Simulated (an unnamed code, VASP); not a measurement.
Two plane-wave programs on CuCl2

Contents of INCAR:

```
PREC = Accurate
ENCUT = 520
EDIFF = 1E-6
ISMEAR = -1
SIGMA = 0.05
LREAL = F
LASPH = T
NELM = 100
ALGO = Normal
ISIF = 2
LWAVE = F
LCHARG = F
GGA = PS
NBANDS = 20
```

The input KPOINTS:

```
Automatic mesh
0
Gamma
  8 8 8
```

Contents of POSCAR:

```
CuCl2
1.0
   -2.2990831492      2.2990831492      6.9944450594
    2.2990831492     -2.2990831492      6.9944450594
    2.2990831492      2.2990831492     -6.9944450594
Cu Cl
1 2
Direct
    0.0000000000      0.0000000000      0.0000000000
    0.0000000000      0.5000000000      0.5000000000
    0.5000000000      0.0000000000      0.5000000000
```

File input.yaml:

```yaml
crystal:
  lattice:
    - [-2.2990831492, 2.2990831492, 6.9944450594]
    - [2.2990831492, -2.2990831492, 6.9944450594]
    - [2.2990831492, 2.2990831492, -6.9944450594]
  atoms:
    - { symbol: Cu, position: [0.0, 0.0, 0.0] }
    - { symbol: Cl, position: [0.0, 0.5, 0.5] }
    - { symbol: Cl, position: [0.5, 0.0, 0.5] }
hamiltonian:
  xc: pbesol
  pseudopotentials: { kind: paw }
kpoints:
  mp_grid: { grid: [8, 8, 8] }
scf:
  occupations: { method: fermi_dirac, width: 0.05 }
output:
  forces: true
  stress: true
  eigenvalues: true
```

Alike in both runs: task single point; functional PBEsol; k mesh 8 × 8 × 8; occupations fermi-dirac, width 0.05 eV; no spin polarisation.

|  | VASP | unnamed code |
| --- | --- | --- |
| version | VASP 6.6.1 | unnamed code |
| potentials or method | VASP PAW PBE potentials, release 64 (Cu, Cl) | unnamed-code PAW |
| plane-wave cutoff (eV) | 520 | 420 |
| valence electrons in the cell | 25 | 33 |

The unnamed code gave:

```
gap on the k mesh at the Fermi level (eV)                     : none
pressure (GPa)                                                : -1.9
traceless stress, the component that is largest in VASP (GPa) : 1.93
```

Task: Estimate VASP's values.

Result: gap on the k mesh at the Fermi level (eV): none; pressure (GPa): -1.9; traceless stress, the component that is largest in VASP (GPa): 1.88.

VASP's potentials were made for PBE, not for PBEsol. A gap of «none» marks a metal or a gap that the smearing closes. With one functional, cell and mesh, what is left measures potentials, basis and numerics. VASP's potentials hold 25 valence electrons a cell and the unnamed code's 33, so a difference there can come from the potentials and not from the codes.

How long it took:

|  | VASP | unnamed code |
| --- | --- | --- |
| wall time | not given | 5.1 s |
| run on | 1 core | 2 threads |
| processor | Intel Xeon 6975P-C (Granite Rapids) | Arm Neoverse V1 |
| launch command | `mpirun -np 1 vasp_std > vasp.out` | `dft run input.yaml --threads 2 --pin off --max-ram 5632MiB --backend cpu --events-out ev --progress --plain --runs-dir out` |

Each time is that of a single run on a host shared with other jobs, which can slow it. A run may also have computed things that aren't shown. The unnamed code was a development build. These times show the scale of the cost.
